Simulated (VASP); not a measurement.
Input of a VASP 6.6.1 run:

INCAR

```
  ALGO = Normal
  EDIFF = 1E-6
  ENCUT = 520
  GGA = RP
  ISIF = 2
  ISMEAR = -1
  LASPH = T
  LCHARG = T
  LELF = T
  LREAL = F
  LVHAR = T
  LWAVE = F
  NBANDS = 26
  NELM = 100
  PREC = Accurate
  SIGMA = 0.1
```

Contents of KPOINTS:

```
k-points
0
Gamma
  8 8 2
```

Contents of POSCAR:

```
Rb
1.0
    5.2749236511      0.0000000000      0.0000000000
   -2.6374618256      4.5682178849      0.0000000000
    0.0000000000      0.0000000000     17.4086940084
Rb
4
Direct
    0.0000000000      0.0000000000      0.0000000000
    0.0000000000      0.0000000000      0.5000000000
    0.3333333333      0.6666666667      0.2500000000
    0.6666666667      0.3333333333      0.7500000000
```

Potentials or basis: VASP PAW PBE potentials, release 64 (Rb_sv).

Launch:

```console
$ cat potpaw_PBE.64/Rb_sv/POTCAR > POTCAR
$ mpirun -np 1 vasp_std > vasp.out
```

Q: Predict the band gap on the k mesh.

A: Zero (bands 18 and 19 overlap by 1.76 eV).

Q: What does it give for the pressure?

A: -0.1 GPa.

Caveat: the PAW data sets were made with another functional, which shifts forces and pressure a little.

Run time: the RPBE single point behind this (4 atoms in its input) needed 92 s (wall time) on one MPI rank of Intel Xeon 6975P-C (Granite Rapids). The host was shared, so the time is rough.
